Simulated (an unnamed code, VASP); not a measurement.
# KTaO3: VASP beside the unnamed code

File POSCAR:

```
KTaO3
1.0
    3.8704271699      0.0000000000      0.0000000000
    0.0000000000      3.8704271699      0.0000000000
    0.0000000000      0.0000000000      3.8704271699
K Ta O
1 1 3
Direct
    0.0000000000      0.0000000000      0.0000000000
    0.5000000000      0.5000000000      0.5000000000
    0.5000000000      0.5000000000      0.0000000000
    0.5000000000      0.0000000000      0.5000000000
    0.0000000000      0.5000000000      0.5000000000
```

INCAR.step1

```
SYSTEM = KTaO3
PREC = Accurate ; ENCUT = 520
EDIFF = 1E-5 ; ISMEAR = 0
SIGMA = 0.01 ; LREAL = .FALSE.
LASPH = .TRUE. ; NELM = 80
ALGO = Normal ; ISIF = 2
LWAVE = .TRUE. ; LCHARG = .FALSE.
NBANDS = 27 ; GGA = PE
```

INCAR.step2

```
SYSTEM = KTaO3
PREC = Accurate ; ENCUT = 520
EDIFF = 1E-6 ; ISMEAR = 0
SIGMA = 0.01 ; LREAL = .FALSE.
LASPH = .TRUE. ; NELM = 80
ALGO = Normal ; ISIF = 2
LWAVE = .FALSE. ; LCHARG = .FALSE.
GGA = PE ; LHFCALC = .TRUE.
HFSCREEN = 0.2079 ; PRECFOCK = Fast
NBANDS = 27 ; ISTART = 1
```

Contents of KPOINTS:

```
regular mesh
0
G
  4 4 4
  0 0 0
```

Input for the unnamed code:

```yaml
crystal:
  lattice:
    - [3.8704271699, 0.0, 0.0]
    - [0.0, 3.8704271699, 0.0]
    - [0.0, 0.0, 3.8704271699]
  atoms:
    - { symbol: K, position: [0.0, 0.0, 0.0] }
    - { symbol: Ta, position: [0.5, 0.5, 0.5] }
    - { symbol: O, position: [0.5, 0.5, 0.0] }
    - { symbol: O, position: [0.5, 0.0, 0.5] }
    - { symbol: O, position: [0.0, 0.5, 0.5] }
kpoints:
  mp_grid: { grid: [4, 4, 4] }
  band_path:
    path: [[0.0, 0.0, 0.0], [0.0, 0.5, 0.0], [0.5, 0.5, 0.0], [0.5, 0.5, 0.5]]
    npoints: 1
hamiltonian:
  xc: hse06
scf:
  occupations: { method: fixed }
  n_extra_bands: 5
output:
  forces: true
  stress: true
  eigenvalues: true
```

Change from the starting cell: hydrostatic strain -3.0%.

Alike in both runs: task single point; functional HSE06; k mesh 4 × 4 × 4; no spin polarisation.

```csv
,VASP,unnamed code
version,VASP 6.6.1,unnamed code
potentials or method,"VASP PAW PBE potentials, release 64 (K_sv, Ta_pv, O)","plane waves, PAW"
plane-wave cutoff (eV),520,420
occupations,"gaussian, width 0.01 eV",fixed
valence electrons in the cell,38,40
```

|  | VASP | unnamed code | unnamed code less VASP |
| --- | --- | --- | --- |
| gap on the k mesh at the Fermi level (eV) | 3.72 | 3.81 | +0.095 |
| pressure (GPa) | 23.4 | 22.8 | -0.65 |

VASP's potentials hold 38 valence electrons a cell and the unnamed code's 40, so a difference there can come from the potentials and not from the codes. The unnamed code's warnings: stress exchange threshold loose, stress scf threshold loose.

Spin-orbit coupling is off throughout.

How long it took:

- unnamed code: 35 s of wall time on 1 NVIDIA H100 GPU, with 2 threads of an AMD EPYC 7R13 (Zen 3).

Each time is that of a single run on a host shared with other jobs, which can slow it. A time includes anything else that the run computed. The unnamed code was a development build. These times show the scale of the cost.
